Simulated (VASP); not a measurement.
# Ga2Ge2Se3 (C2/m) in VASP: single point with PBE

Aim: the single point of Ga2Ge2Se3 with PBE.

All numbers are computed with VASP 6.6.1; they aren't measurements. Logs are shortened: lines on timing, memory, paths and dates and some standing lists are left out, and cuts for length are marked.

## 1. The cell of the first run

Symmetry: C2/m, No. 12, monoclinic system. The conventional cell has a = 9.709 Å, b = 5.959 Å, c = 6.936 Å, α = 90.00°, β = 130.40°, γ = 90.00°. Ga (site symmetry 2/m) has 4 Ge at 2.85 Å and 6 Se at 2.98 to 3.04 Å and 2 Ga at 3.71 Å within 3.8 Å. Within 3.8 Å of Ga (site symmetry 2/m) lie 6 Se at 2.85 to 3.47 Å and 4 Ge at 3.04 Å and 2 Ga at 3.71 Å. Within 3.8 Å of Ge (site symmetry -1) lie 4 Ga at 2.85 to 3.04 Å and 6 Se at 2.85 to 3.71 Å and 2 Ge at 2.98 Å. Se (site symmetry -1) has 4 Ga at 2.85 to 3.04 Å and 4 Se at 2.98 to 3.04 Å and 4 Ge at 3.47 to 3.71 Å within 3.8 Å. Within 3.8 Å of Se (site symmetry 2/m) lie 4 Ge at 2.85 Å and 4 Ga at 2.98 to 3.47 Å and 4 Se at 3.04 Å.

The cell was generated, and may not be a known phase.

## 2. Single point, PBE

The input, INCAR:

```
PREC = Accurate
ENCUT = 500
EDIFF = 1E-6
ISMEAR = 0
SIGMA = 0.15
LREAL = False
LASPH = True
NELM = 120
ALGO = Normal
ISIF = 2
LWAVE = False
LCHARG = False
GGA = PE
NBANDS = 45
GGA_COMPAT = False
```

The input, KPOINTS:

```
Automatic mesh
0
Gamma
  3 3 2
```

The input, POSCAR:

```
Ga2Ge2Se3
1.0
    5.2899905489     -2.9794326279     -0.2034306934
    5.2899905489      2.9794326279     -0.2034306934
   -5.4329151064      0.0000000000      5.0557907559
Ga Ge Se
2 2 3
Direct
    0.5000000000      0.5000000000      0.5000000000
    0.5000000000      0.5000000000      0.0000000000
    0.0000000000      0.5000000000      0.0000000000
    0.5000000000      0.0000000000      0.0000000000
    0.0000000000      0.5000000000      0.5000000000
    0.5000000000      0.0000000000      0.5000000000
    0.0000000000      0.0000000000      0.5000000000
```

Potentials or basis: VASP PAW PBE potentials, release 64 (Ga_d, Ge_d, Se).

Run with:

```
> cat potpaw_PBE.64/Ga_d/POTCAR potpaw_PBE.64/Ge_d/POTCAR potpaw_PBE.64/Se/POTCAR > POTCAR
> mpirun -np 1 vasp_std > vasp.out
```

OUTCAR:

```text
PREC = Accurate
   ENCUT = 500
   EDIFF = 1E-6
   ISMEAR = 0
   LREAL = False
   LASPH = True
   NELM = 120
   ISIF = 2
   GGA = PE

 ion  position               nearest neighbor table
   1  0.500  0.500  0.500-   3 2.85   4 2.85   4 2.85   3 2.85
   2  0.500  0.500  0.000-   5 2.85   6 2.85   6 2.85   5 2.85
   3  0.000  0.500  0.000-   1 2.85   7 2.85   7 2.85   1 2.85
   4  0.500  0.000  0.000-   1 2.85   7 2.85   1 2.85   7 2.85
   5  0.000  0.500  0.500-   2 2.85   2 2.85
   6  0.500  0.000  0.500-   2 2.85   2 2.85
   7  0.000  0.000  0.500-   3 2.85   4 2.85   3 2.85   4 2.85

  Warning from LATTYP: Got some problem with cell dimensions!
  Tried to take original basis but could not verify dimensions!
  LATTYP: Found a base centered monoclinic cell.
 ALAT       =     9.7089290048
 B/A-ratio  =     0.6137510381
 C/A-ratio  =     0.7143697046
 COS(beta)  =    -0.6481440620

  Lattice vectors:

 A1 = (  -0.1429245575,  -2.9794326279,   4.8523600625)
 A2 = (  -0.1429245575,   2.9794326279,   4.8523600625)
 A3 = (  -5.1470659914,   0.0000000000,  -4.6489293691)

Analysis of symmetry for initial positions (statically):
=====================================================================
 Subroutine PRICEL returns:
 Original cell was already a primitive cell.

 Routine SETGRP: Setting up the symmetry group for a
 base centered monoclinic supercell.

 Subroutine GETGRP returns: Found  4 space group operations
 (whereof  4 operations were pure point group operations)
 out of a pool of  4 trial point group operations.

The static configuration has the point symmetry C_2h.

Analysis of symmetry for dynamics (positions and initial velocities):
=====================================================================
 Subroutine PRICEL returns:
 Original cell was already a primitive cell.

 Routine SETGRP: Setting up the symmetry group for a
 base centered monoclinic supercell.

 Subroutine GETGRP returns: Found  4 space group operations
 (whereof  4 operations were pure point group operations)
 out of a pool of  4 trial point group operations.

The dynamic configuration has the point symmetry C_2h.

 Subroutine INISYM returns: Found  4 space group operations
 (whereof  4 operations are pure point group operations),
 and found     1 'primitive' translations

----------------------------------------------------------------------------------------

                                     Primitive cell

  volume of cell :     152.7845

  direct lattice vectors                    reciprocal lattice vectors
     5.289990549 -2.979432628 -0.203430693     0.098592388 -0.167817186  0.105946646
     5.289990549  2.979432628 -0.203430693     0.098592388  0.167817186  0.105946646
    -5.432915106  0.000000000  5.055790756     0.007934157  0.000000000  0.206318981

  length of vectors
     6.074734796  6.074734796  7.421427539     0.221602705  0.221602705  0.206471482

  position of ions in fractional coordinates (direct lattice)
     0.500000000  0.500000000  0.500000000
     0.500000000  0.500000000  0.000000000
     0.000000000  0.500000000  0.000000000
     0.500000000  0.000000000  0.000000000
     0.000000000  0.500000000  0.500000000
     0.500000000  0.000000000  0.500000000
     0.000000000  0.000000000  0.500000000

  ion indices of the primitive-cell ions
   primitive index   ion index
                 1           1
                 2           2
                 3           3
                 4           4
                 5           5
                 6           6
                 7           7

----------------------------------------------------------------------------------------

 KPOINTS: Automatic mesh

Automatic generation of k-mesh.
 Grid dimensions read from file:
 generate k-points for:    3    3    2

 Generating k-lattice:

  Cartesian coordinates                     Fractional coordinates (reciprocal lattice)
     0.032864129 -0.055939062  0.035315549     0.333333333  0.000000000 -0.000000000
     0.032864129  0.055939062  0.035315549     0.000000000  0.333333333 -0.000000000
     0.003967078  0.000000000  0.103159491     0.000000000  0.000000000  0.500000000

  Length of vectors
     0.073867568  0.073867568  0.103235741

  Shift w.r.t. Gamma in fractional coordinates (k-lattice)
     0.000000000  0.000000000  0.000000000

 Subroutine IBZKPT returns following result:
 ===========================================

 Found      8 irreducible k-points:

 Following reciprocal coordinates:
            Coordinates               Weight
  0.000000  0.000000  0.000000      1.000000
  0.333333  0.000000 -0.000000      4.000000
  0.333333  0.333333 -0.000000      2.000000
 -0.333333  0.333333  0.000000      2.000000
 -0.000000 -0.000000  0.500000      1.000000
  0.333333 -0.000000  0.500000      4.000000
  0.333333  0.333333  0.500000      2.000000
 -0.333333  0.333333  0.500000      2.000000
   k-points           NKPTS =      8   k-points in BZ     NKDIM =      8   number of bands    NBANDS=     45
   number of dos      NEDOS =    301   number of ions     NIONS =      7
   total plane-waves  NPLWV = 124416
   dimension x,y,z NGX =    48 NGY =   48 NGZ =   54
   dimension x,y,z NGXF=    96 NGYF=   96 NGZF=  108
   ions per type =               2   2   3
   NGX,Y,Z   is equivalent  to a cutoff of  13.14, 13.14, 12.10 a.u.
   NGXF,Y,Z  is equivalent  to a cutoff of  26.27, 26.27, 24.19 a.u.
 SYSTEM =  unknown system
   PREC   = accura    normal or accurate (medium, high low for compatibility)
   ISTART =      0    job   : 0-new  1-cont  2-samecut
   ICHARG =      2    charge: 1-file 2-atom 10-const
   ISPIN  =      1    spin polarized calculation?
   LNONCOLLINEAR =      F non collinear calculations
   LSORBIT =      F    spin-orbit coupling
   LASPH  =      T    aspherical Exc in radial PAW
   ENCUT  =  500.0 eV  36.75 Ry    6.06 a.u.  11.08 11.08 13.53*2*pi/ulx,y,z
   NELM   =    120;   NELMIN=  2; NELMDL= -5     # of ELM steps
   EDIFF  = 0.1E-05   stopping-criterion for ELM
   LREAL  =      F    real-space projection
   EDIFFG = 0.1E-04   stopping-criterion for IOM
   NSW    =      0    number of steps for IOM
   IBRION =     -1    ionic relax: 0-MD 1-quasi-New 2-CG
   NFREE  =      0    steps in history (QN), initial steepest desc. (CG)
   ISIF   =      2    stress and relaxation
   ISYM   =      2    0-nonsym 1-usesym 2-fastsym
   POTIM  = 0.5000    time-step for ionic-motion
   TEBEG  =    0.0;   TEEND  =   0.0 temperature during run
   PSTRESS=    0.0 pullay stress
   NELECT =      72.0000    total number of electrons
   NUPDOWN=      -1.0000    fix difference up-down
   EMIN   =  10.00;   EMAX   =-10.00  energy-range for DOS
   EFERMI =   0.00;   METHOD = LEGACY
   ISMEAR =     0;   SIGMA  =   0.15  broadening in eV -4-tet -1-fermi 0-gaus
   EFERMI_NEDOS =   21; number of points for ismear=-14 and -15
   IALGO  =     38    algorithm
   IMIX   =      4    mixing-type and parameters
     AMIX     =   0.40;   BMIX     =  1.00
     AMIX_MAG =   1.60;   BMIX_MAG =  1.00
  volume/ion in A,a.u.               =      21.83       147.29
  Fermi-wavevector in a.u.,A,eV,Ry     =   1.273970  2.407454 22.082253  1.623000
  Thomas-Fermi vector in A             =   2.406764
   LORBIT       =      0    0 simple, 1 ext, 2 COOP (PROOUT), +10 PAW based schemes
   GGA     = PE    functional components
   LHFCALC =     F    Hartree Fock is set to
   AEXX    =    0.0000 exact exchange contribution
   IVDW    =     0    specifies the selected vdW correction
   LEPSILON=     F    determine dielectric tensor
   LRPA    =     F    only Hartree local field effects (RPA)
 non-spin polarized calculation
 Gauss-broadening in eV      SIGMA  =   0.15
  energy-cutoff  :      500.00
  volume of cell :      152.78
 maximum number of plane-waves:      3903
 NGX is ok and might be reduce to    48

 number of electron      71.9999991 magnetization

 Free energy of the ion-electron system (eV)
  ---------------------------------------------------
  ext. energy  EPLUGINS =         0.00000000
  ---------------------------------------------------
  free energy    TOTEN  =       -23.86816963 eV

  energy without entropy =      -23.84215574  energy(sigma->0) =      -23.85516268

 E-fermi :   4.7381     XC(G=0): -10.1999

 val. band max:        4.6664584993   @ k =  -0.3333   0.3333   0.5000
 cond. band min:       4.7633197241   @ k =  -0.3333   0.3333   0.0000
 fundamental gap:      0.0968612248
 Fermi energy:         4.7381486322

 k-point     1 :       0.0000    0.0000    0.0000
  band No.  band energies     occupation
      1     -20.2038      2.00000
      2     -20.1921      2.00000
      3     -20.1617      2.00000
      4     -20.1488      2.00000
      5     -20.1436      2.00000
      6     -20.1319      2.00000
[... 37 lines left out ...]
     44      10.4640      0.00000
     45      10.7753      0.00000

 k-point     2 :       0.3333    0.0000   -0.0000
  band No.  band energies     occupation
      1     -20.1861      2.00000
      2     -20.1835      2.00000
      3     -20.1683      2.00000
      4     -20.1582      2.00000
      5     -20.1401      2.00000
      6     -20.1346      2.00000
[... 37 lines left out ...]
     44       9.5748      0.00000
     45       9.9396      0.00000

 k-point     3 :       0.3333    0.3333   -0.0000
  band No.  band energies     occupation
      1     -20.2034      2.00000
      2     -20.1907      2.00000
      3     -20.1623      2.00000
      4     -20.1487      2.00000
      5     -20.1435      2.00000
      6     -20.1319      2.00000
[... 229 lines left out ...]
     44       9.5265      0.00000
     45       9.9095      0.00000

 k-point     8 :      -0.3333    0.3333    0.5000
  band No.  band energies     occupation
      1     -20.1863      2.00000
      2     -20.1838      2.00000
      3     -20.1681      2.00000
      4     -20.1581      2.00000
      5     -20.1401      2.00000
      6     -20.1345      2.00000
[... 37 lines left out ...]
     44       9.3847      0.00000
     45      10.1470      0.00000

------------------------ aborting loop because EDIFF is reached ----------------------------------------

  FORCE on cell =-STRESS in cart. coord.  units (eV):
  Direction    XX          YY          ZZ          XY          YZ          ZX
  --------------------------------------------------------------------------------------
  -------------------------------------------------------------------------------------
  Total       -0.6030086      0.1920028     -0.0202286      0.0000000      0.0000000     -0.0392742
  in kB       -6.3234606      2.0134407     -0.2121280      0.0000000      0.0000000     -0.4118494
  external PRESSURE =      -1.5073827 kB  Pullay stress =       0.0000000 kB

 VOLUME and BASIS-vectors are now :
 -----------------------------------------------------------------------------
  energy-cutoff  :      500.00
  volume of cell :      152.78
      direct lattice vectors                 reciprocal lattice vectors
     5.289990549 -2.979432628 -0.203430693     0.098592388 -0.167817186  0.105946646
     5.289990549  2.979432628 -0.203430693     0.098592388  0.167817186  0.105946646
    -5.432915106  0.000000000  5.055790756     0.007934157  0.000000000  0.206318981

 POSITION                                       TOTAL-FORCE (eV/Angst)
 -----------------------------------------------------------------------------------
      2.57353      0.00000      2.32446         0.000000     -0.000000     -0.000000
      5.28999      0.00000     -0.20343         0.000000      0.000000      0.000000
      2.64500      1.48972     -0.10172        -0.000000     -0.000000     -0.000000
      2.64500     -1.48972     -0.10172         0.000000     -0.000000     -0.000000
     -0.07146      1.48972      2.42618         0.000000     -0.000000     -0.000000
     -0.07146     -1.48972      2.42618         0.000000     -0.000000     -0.000000
     -2.71646      0.00000      2.52790         0.000000     -0.000000     -0.000000
 -----------------------------------------------------------------------------------
    total drift:                               -0.000000      0.000000      0.000000

  FREE ENERGIE OF THE ION-ELECTRON SYSTEM (eV)
  ---------------------------------------------------
  free  energy   TOTEN  =       -23.8681696293 eV

  energy  without entropy=      -23.8421557376  energy(sigma->0) =      -23.85516268
```

Run time: 2.4 min. Hardware: 1 thread of Intel Xeon (Emerald Rapids), shared host; peak memory 0.37 GiB.

What came out:

```yaml
Free_energy: -23.8682 eV
Pressure: -0.2 GPa
Band_gap_on_the_k_mesh: zero (bands 36 and 37 overlap by 0.87 eV)
```

Caveat: the k points lie up to 0.46 Å⁻¹ apart, too coarse for converged energies and pressures of a metal.

The gap in the log of VASP goes by the Fermi energy; the results here count the filled bands.